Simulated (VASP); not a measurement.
A run of VASP 6.6.1 is set up as follows.

File INCAR:

```
SYSTEM = H6PtC2
PREC = Accurate
ENCUT = 600
EDIFF = 1E-6
ISMEAR = 1
SIGMA = 0.1
LREAL = .FALSE.
LASPH = .TRUE.
NELM = 120
ALGO = Normal
ISIF = 2
LWAVE = .FALSE.
LCHARG = .FALSE.
GGA = PE
NBANDS = 22
GGA_COMPAT = .FALSE.
```

Contents of KPOINTS:

```
Automatic mesh
0
G
  12 12 12
  0 0 0
```

Contents of POSCAR:

```
H6PtC2
1.0
    0.0000000000      2.9365267838      2.9365267838
    2.9365267838      0.0000000000      2.9365267838
    2.9365267838      2.9365267838      0.0000000000
H Pt C
6 1 2
Direct
    0.6910407977      0.3089592023      0.6910407977
    0.3089592023      0.3089592023      0.6910407977
    0.6910407977      0.6910407977      0.3089592023
    0.3089592023      0.6910407977      0.3089592023
    0.3089592023      0.6910407977      0.6910407977
    0.6910407977      0.3089592023      0.3089592023
    0.0000000000      0.0000000000      0.0000000000
    0.2500000000      0.2500000000      0.2500000000
    0.7500000000      0.7500000000      0.7500000000
```

Potentials or basis: VASP PAW PBE potentials, release 64 (H, Pt, C).

Command:

```sh
$ cat potpaw_PBE.64/H/POTCAR potpaw_PBE.64/Pt/POTCAR potpaw_PBE.64/C/POTCAR > POTCAR
$ mpirun -np 1 vasp_std > vasp.out
```

Predict the largest force.

0.006 eV/Å.

Predict the band gap on the k mesh.

zero (bands 12 and 13 overlap by 1.71 eV).

Forces on the atoms (eV/Å):
```
H    0.000 -0.006  0.000
H    0.000  0.000  0.006
H    0.000  0.000 -0.006
H    0.000  0.006  0.000
H   -0.006  0.000  0.000
H    0.006  0.000  0.000
Pt   0.000  0.000  0.000
C    0.000  0.000  0.000
C    0.000  0.000  0.000
```

Caveat: spin-orbit coupling is left out, which moves the levels of the heavy elements.

The PBE single point behind this (9 atoms in its input) needed 2 min on one MPI rank of AMD EPYC (Zen 3). The host was shared with other jobs.
